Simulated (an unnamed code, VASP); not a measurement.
# Si4O7 in VASP and in the unnamed code

The input INCAR:

```
SYSTEM = Si4O7
ALGO = Normal
EDIFF = 1E-6
ENCUT = 520
GGA = PS
ISIF = 2
ISMEAR = 0
LASPH = .True.
LCHARG = .False.
LREAL = .False.
LWAVE = .False.
NBANDS = 40
NELM = 60
PREC = Accurate
SIGMA = 0.05
```

File KPOINTS:

```
k-points
0
Gamma
  4 4 4
  0 0 0
```

POSCAR

```
Si4O7
1.0
    5.0280710683      0.0000000000      0.0000000000
    0.0000000000      5.0280710683      0.0000000000
    0.0000000000      0.0000000000      7.0088699743
Si O
4 7
Direct
    0.2980688188      0.2980688188      0.0000000000
    0.2019311812      0.7980688188      0.2500000000
    0.7019311812      0.7019311812      0.5000000000
    0.7980688188      0.2019311812      0.7500000000
    0.3980464015      0.7395636083      0.4283767439
    0.7604363917      0.8980464015      0.6783767439
    0.6019535985      0.2604363917      0.9283767439
    0.7395636083      0.3980464015      0.5716232561
    0.8980464015      0.7604363917      0.3216232561
    0.2373596330      0.5155916330      0.1896489372
    0.1019535985      0.2395636083      0.8216232561
```

Input for the unnamed code:

```yaml
crystal:
  lattice:
    - [5.0280710683, 0.0, 0.0]
    - [0.0, 5.0280710683, 0.0]
    - [0.0, 0.0, 7.0088699743]
  atoms:
    - { symbol: Si, position: [0.2980688188, 0.2980688188, 0.0] }
    - { symbol: Si, position: [0.2019311812, 0.7980688188, 0.25] }
    - { symbol: Si, position: [0.7019311812, 0.7019311812, 0.5] }
    - { symbol: Si, position: [0.7980688188, 0.2019311812, 0.75] }
    - { symbol: O, position: [0.3980464015, 0.7395636083, 0.4283767439] }
    - { symbol: O, position: [0.7604363917, 0.8980464015, 0.6783767439] }
    - { symbol: O, position: [0.6019535985, 0.2604363917, 0.9283767439] }
    - { symbol: O, position: [0.7395636083, 0.3980464015, 0.5716232561] }
    - { symbol: O, position: [0.8980464015, 0.7604363917, 0.3216232561] }
    - { symbol: O, position: [0.237359633, 0.515591633, 0.1896489372] }
    - { symbol: O, position: [0.1019535985, 0.2395636083, 0.8216232561] }
basis:
  ecutwfc: 420
kpoints:
  mp_grid: { grid: [4, 4, 4] }
hamiltonian:
  xc: pbesol
  pseudopotentials: { kind: paw, paw: { folder: soft_1 } }
scf:
  occupations: { method: gaussian, width: 0.05 }
output:
  forces: true
  stress: true
  eigenvalues: true
  write_density: true
  write_potential: true
  elf: true
  volumetric_format: npy
```

Change from the starting cell: O vacancy; atom 10 moved 0.250 of the way to it and +0.675 Å across, host rigid.

Alike in both runs: task single point; functional PBEsol; k mesh 4 × 4 × 4; occupations gaussian, width 0.05 eV; no spin polarisation.

|  | VASP | unnamed code |
| --- | --- | --- |
| version | VASP 6.6.1 | unnamed code |
| potentials or method | VASP PAW PBE potentials, release 64 (Si, O) | scalar-relativistic, plane waves, PAW |
| plane-wave cutoff (eV) | 520 | 420 |
| valence electrons in the cell | 58 | 58 |

```tsv
	VASP	unnamed code	unnamed code less VASP
gap on the k mesh at the Fermi level (eV)	2.91	2.90	-0.012
least direct gap on the mesh (eV)	2.99	2.99	-0.008
pressure (GPa)	2.6	2.2	-0.37
traceless stress, the component that is largest in VASP (GPa)	5.61	5.52	-0.088
rms of the force components (eV/Å)	2.749	2.715	-0.0336
```

VASP's potentials were made for PBE, not for PBEsol, and the unnamed code warns of the same on its side. Atom by atom the forces differ by 0.040 eV/Å (rms over components).

How long it took:

|  | VASP | unnamed code |
| --- | --- | --- |
| wall time | not given | 12 s |
| run on | 1 core | 4 threads |
| processor | Intel Xeon Platinum 8259CL (Skylake/Cascade Lake) | Arm Neoverse V1 |
| launch command | `mpirun -np 1 vasp_std > vasp.out` | `dft run input.yaml --threads 4 --pin off --max-ram 8192MiB --backend cpu --events-out ev --progress --plain --runs-dir out` |

Each time is that of a single run on a host shared with other jobs, which can slow it. A run may also have computed things that aren't shown. The unnamed code was a development build. These times show the scale of the cost.
